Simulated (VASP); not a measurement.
# SnGe5 (P3m1) in VASP: a series of runs

The runs below take SnGe5 through single point, relaxation of cell and atoms, with PBE, r2SCAN.

All numbers are computed with VASP 6.6.1; they aren't measurements. Logs are shortened: lines on timing, memory, paths and dates and some standing lists are left out, and cuts for length are marked.

## Step 1: The cell of the first run

The structure is trigonal, space group P3m1 (No. 156). The conventional cell has a = 4.139 Å, b = 4.139 Å, c = 10.073 Å, α = 90.00°, β = 90.00°, γ = 120.00°. Ge (site symmetry 3m) has 3 Ge at 2.51 Å and 1 Sn at 2.65 Å within 3.3 Å. Within 3.3 Å of Ge (site symmetry 3m) lie 4 Ge at 2.46 to 2.51 Å. Within 3.2 Å of Ge (site symmetry 3m) lie 1 Ge at 2.45 Å and 3 Sn at 2.58 Å. Within 3.3 Å of Ge (site symmetry 3m) lie 4 Ge at 2.46 to 2.51 Å. Within 3.2 Å of Ge (site symmetry 3m) lie 4 Ge at 2.45 to 2.51 Å. Sn (site symmetry 3m) has 4 Ge at 2.58 to 2.65 Å within 3.4 Å.

## Step 2: Single point, PBE

Input file INCAR:

```
SYSTEM = SnGe5
PREC = Accurate
ENCUT = 520
EDIFF = 1E-6
ISMEAR = -1
SIGMA = 0.02
LREAL = .False.
LASPH = .True.
NELM = 80
ALGO = Normal
ISIF = 2
LWAVE = .False.
LCHARG = .False.
GGA = PE
NBANDS = 51
```

Input file KPOINTS:

```
Automatic mesh
0
Gamma
  12 12 4
  0 0 0
```

Input file POSCAR:

```
SnGe5
1.0
    4.1392549181      0.0000000000      0.0000000000
   -2.0696274591      3.5846999118      0.0000000000
    0.0000000000      0.0000000000     10.0727187474
Ge Sn
5 1
Direct
    0.0000000000      0.0000000000     -0.0136608576
    0.6666666667      0.3333333333      0.6660039987
    0.3333333333      0.6666666667      0.3471034973
    0.6666666667      0.3333333333      0.9105678079
    0.3333333333      0.6666666667      0.5905532326
    0.0000000000      0.0000000000      0.2494323209
```

Potentials or basis: VASP PAW PBE potentials, release 64 (Ge_d, Sn_d).

Run with:

```bash
$ cat potpaw_PBE.64/Ge_d/POTCAR potpaw_PBE.64/Sn_d/POTCAR > POTCAR
$ mpirun -np 1 vasp_std > vasp.out
```

OUTCAR:

```text
SYSTEM = SnGe5
   PREC = Accurate
   ENCUT = 520
   EDIFF = 1E-6
   ISMEAR = -1
   LREAL = .False.
   LASPH = .True.
   NELM = 80
   ISIF = 2
   GGA = PE

 ion  position               nearest neighbor table
   1  0.000  0.000  0.986-   4 2.51   4 2.51   4 2.51   6 2.65
   2  0.667  0.333  0.666-   4 2.46   5 2.51   5 2.51   5 2.51
   3  0.333  0.667  0.347-   5 2.45   6 2.58   6 2.58   6 2.58
   4  0.667  0.333  0.911-   2 2.46   1 2.51   1 2.51   1 2.51
   5  0.333  0.667  0.591-   3 2.45   2 2.51   2 2.51   2 2.51
   6  0.000  0.000  0.249-   3 2.58   3 2.58   3 2.58   1 2.65

  LATTYP: Found a hexagonal cell.
 ALAT       =     4.1392549181
 C/A-ratio  =     2.4334618057

  Lattice vectors:

 A1 = (   4.1392549181,   0.0000000000,   0.0000000000)
 A2 = (  -2.0696274591,   3.5846999118,   0.0000000000)
 A3 = (   0.0000000000,   0.0000000000,  10.0727187474)

Analysis of symmetry for initial positions (statically):
=====================================================================
 Subroutine PRICEL returns:
 Original cell was already a primitive cell.

 Routine SETGRP: Setting up the symmetry group for a
 hexagonal supercell.

 Subroutine GETGRP returns: Found  6 space group operations
 (whereof  6 operations were pure point group operations)
 out of a pool of 24 trial point group operations.

The static configuration has the point symmetry C_3v.

Analysis of symmetry for dynamics (positions and initial velocities):
=====================================================================
 Subroutine PRICEL returns:
 Original cell was already a primitive cell.

 Routine SETGRP: Setting up the symmetry group for a
 hexagonal supercell.

 Subroutine GETGRP returns: Found  6 space group operations
 (whereof  6 operations were pure point group operations)
 out of a pool of 24 trial point group operations.

The dynamic configuration has the point symmetry C_3v.

 Subroutine INISYM returns: Found  6 space group operations
 (whereof  6 operations are pure point group operations),
 and found     1 'primitive' translations

----------------------------------------------------------------------------------------

                                     Primitive cell

  volume of cell :     149.4589

  direct lattice vectors                    reciprocal lattice vectors
[... 91 lines left out ...]
   LSORBIT =      F    spin-orbit coupling
   LASPH  =      T    aspherical Exc in radial PAW
   ENCUT  =  520.0 eV  38.22 Ry    6.18 a.u.   7.70  7.70 18.73*2*pi/ulx,y,z
   NELM   =     80;   NELMIN=  2; NELMDL= -5     # of ELM steps
   EDIFF  = 0.1E-05   stopping-criterion for ELM
   LREAL  =      F    real-space projection
   EDIFFG = 0.1E-04   stopping-criterion for IOM
   NSW    =      0    number of steps for IOM
   IBRION =     -1    ionic relax: 0-MD 1-quasi-New 2-CG
   NFREE  =      0    steps in history (QN), initial steepest desc. (CG)
   ISIF   =      2    stress and relaxation
   ISYM   =      2    0-nonsym 1-usesym 2-fastsym
   POTIM  = 0.5000    time-step for ionic-motion
   TEBEG  =    0.0;   TEEND  =   0.0 temperature during run
   PSTRESS=    0.0 pullay stress
   NELECT =      84.0000    total number of electrons
   NUPDOWN=      -1.0000    fix difference up-down
   EMIN   =  10.00;   EMAX   =-10.00  energy-range for DOS
   EFERMI =   0.00;   METHOD = LEGACY
   ISMEAR =    -1;   SIGMA  =   0.02  broadening in eV -4-tet -1-fermi 0-gaus
   EFERMI_NEDOS =   21; number of points for ismear=-14 and -15
   IALGO  =     38    algorithm
   IMIX   =      4    mixing-type and parameters
     AMIX     =   0.40;   BMIX     =  1.00
     AMIX_MAG =   1.60;   BMIX_MAG =  1.00
  volume/ion in A,a.u.               =      24.91       168.10
  Fermi-wavevector in a.u.,A,eV,Ry     =   1.351017  2.553051 24.833979  1.825246
  Thomas-Fermi vector in A             =   2.478473
   LORBIT       =      0    0 simple, 1 ext, 2 COOP (PROOUT), +10 PAW based schemes
   GGA     = PE    functional components
   LHFCALC =     F    Hartree Fock is set to
   AEXX    =    0.0000 exact exchange contribution
   IVDW    =     0    specifies the selected vdW correction
   LEPSILON=     F    determine dielectric tensor
   LRPA    =     F    only Hartree local field effects (RPA)
 non-spin polarized calculation
  energy-cutoff  :      520.00
  volume of cell :      149.46
 maximum number of plane-waves:      4063
 NGX is ok and might be reduce to    32
   NGX = 15   NGY = 15   NGZ = 37

 number of electron      84.0000022 magnetization

 Free energy of the ion-electron system (eV)
  ---------------------------------------------------
  ext. energy  EPLUGINS =         0.00000000
  ---------------------------------------------------
  free energy    TOTEN  =       -26.16003740 eV

  energy without entropy =      -26.15934942  energy(sigma->0) =      -26.15969341

 E-fermi :   5.0484     XC(G=0):  -9.6344

 val. band max:        5.0459764735   @ k =   0.0000   0.0000   0.2500
 cond. band min:       5.0626308585   @ k =   0.0000   0.0000   0.0000
 fundamental gap:      0.0166543850
 Fermi energy:         5.0483847475

 k-point     1 :       0.0000    0.0000    0.0000
  band No.  band energies     occupation
      1     -19.8826      2.00000
      2     -19.8826      2.00000
      3     -19.8737      2.00000
      4     -19.8694      2.00000
      5     -19.8694      2.00000
      6     -19.8299      2.00000
[... 1285 lines left out ...]
     50       9.0943      0.00000
     51       9.3008      0.00000

 [... further k-points ...]
[... 5 lines left out ...]
  --------------------------------------------------------------------------------------
  -------------------------------------------------------------------------------------
  Total        1.9865663      1.9865663      2.6947197     -0.0000000      0.0000000     -0.0000000
  in kB       21.2957023     21.2957023     28.8870038     -0.0000000      0.0000000     -0.0000000
  external PRESSURE =      23.8261361 kB  Pullay stress =       0.0000000 kB

 VOLUME and BASIS-vectors are now :
 -----------------------------------------------------------------------------
  energy-cutoff  :      520.00
  volume of cell :      149.46
      direct lattice vectors                 reciprocal lattice vectors
     4.139254918  0.000000000  0.000000000     0.241589373  0.139481689  0.000000000
    -2.069627459  3.584699912  0.000000000     0.000000000  0.278963379  0.000000000
     0.000000000  0.000000000 10.072718747     0.000000000  0.000000000  0.099278062

 POSITION                                       TOTAL-FORCE (eV/Angst)
 -----------------------------------------------------------------------------------
      0.00000      0.00000      9.93512        -0.000000      0.000000      0.091184
      2.06963      1.19490      6.70847         0.000000      0.000000      0.027413
     -0.00000      2.38980      3.49628         0.000000     -0.000000     -0.014637
      2.06963      1.19490      9.17189         0.000000     -0.000000     -0.027573
     -0.00000      2.38980      5.94848        -0.000000      0.000000     -0.048052
      0.00000      0.00000      2.51246         0.000000     -0.000000     -0.028335
 -----------------------------------------------------------------------------------
    total drift:                               -0.000000     -0.000000     -0.001705

  FREE ENERGIE OF THE ION-ELECTRON SYSTEM (eV)
  ---------------------------------------------------
  free  energy   TOTEN  =       -26.1600374004 eV

  energy  without entropy=      -26.1593494171  energy(sigma->0) =      -26.15969341
```

OSZICAR:

```text
N       E                     dE             d eps       ncg     rms          rms(c)
DAV:   1     0.933177824030E+03    0.93318E+03   -0.40228E+04  7969   0.423E+03
DAV:   2     0.171263210318E+03   -0.76191E+03   -0.74043E+03  7038   0.996E+02
DAV:   3    -0.111024253747E+02   -0.18237E+03   -0.17891E+03  7491   0.265E+02
DAV:   4    -0.260212944971E+02   -0.14919E+02   -0.14796E+02  8154   0.854E+01
DAV:   5    -0.264331474639E+02   -0.41185E+00   -0.41098E+00  7972   0.159E+01    0.553E+00
DAV:   6    -0.262340857460E+02    0.19906E+00   -0.23279E-01 11784   0.104E+01    0.322E+00
DAV:   7    -0.261529031969E+02    0.81183E-01   -0.25635E-01  8101   0.516E+00    0.363E-01
DAV:   8    -0.261577136209E+02   -0.48104E-02   -0.54906E-02  8040   0.397E+00    0.202E-01
DAV:   9    -0.261591560344E+02   -0.14424E-02   -0.74811E-03  8243   0.154E+00    0.124E-01
DAV:  10    -0.261598792617E+02   -0.72323E-03   -0.16593E-03  9704   0.808E-01    0.327E-02
DAV:  11    -0.261600163689E+02   -0.13711E-03   -0.51568E-04  8058   0.445E-01    0.150E-02
DAV:  12    -0.261600277799E+02   -0.11411E-04   -0.11416E-04  8564   0.139E-01    0.840E-03
DAV:  13    -0.261600346740E+02   -0.68941E-05   -0.25313E-05  7668   0.114E-01    0.324E-03
DAV:  14    -0.261600366959E+02   -0.20219E-05   -0.90724E-06  8171   0.654E-02    0.147E-03
DAV:  15    -0.261600374004E+02   -0.70449E-06   -0.36497E-06  6666   0.202E-02
   1 F= -.26160037E+02 E0= -.26159693E+02  d E =-.687983E-03
```

stdout:

```text
POSCAR found type information on POSCAR GeSn
 POSCAR found :  2 types and       6 ions
 scaLAPACK will be used
 LDA part: xc-table for (Slater+PW92), standard interpolation
 POSCAR, INCAR and KPOINTS ok, starting setup
 FFT: planning ... GRIDC
 FFT: planning ... GRID_SOFT
 FFT: planning ... GRID
 WAVECAR not read
 entering main loop
```

It took 9.2 min on 1 thread of Intel Xeon Platinum 8375C at 2.90GHz (Ice Lake), shared host; peak memory 0.54 GiB.

What came out:

```
Free energy            : -26.1600 eV
Pressure               : 2.4 GPa
Largest force          : 0.091 eV/Å
Band gap on the k mesh : zero (bands 42 and 43 overlap by 0.16 eV)
```

Forces in eV/Å, atoms in the order of the input:
```
Ge   0.000  0.000  0.091
Ge   0.000  0.000  0.027
Ge   0.000  0.000 -0.015
Ge   0.000  0.000 -0.028
Ge   0.000  0.000 -0.048
Sn   0.000  0.000 -0.028
```

Levels at points of the mesh, in eV from the Fermi level:
| k point | band 40 | band 41 | band 42 | band 43 | band 44 | band 45 |
| --- | --- | --- | --- | --- | --- | --- |
| (0.00, 0.00, 0.00) | -0.76 | -0.40 | 0.01 | 0.12 | 0.12 | 0.94 |
| (0.50, 0.00, 0.00) | -2.83 | -2.08 | -1.61 | 0.58 | 0.77 | 1.22 |
| (0.00, 0.00, 0.50) | -0.81 | -0.36 | -0.15 | -0.15 | 0.17 | 1.49 |
| (0.50, 0.00, 0.50) | -2.49 | -1.34 | -1.27 | -0.01 | 0.70 | 1.27 |

Caveat: semilocal functionals underestimate gaps, and a narrow one can read as zero; spin-orbit coupling is left out, which moves the levels of the heavy elements.

[end of part 1 of 2]

The gap in the log of VASP goes by the Fermi energy; the results here count the filled bands.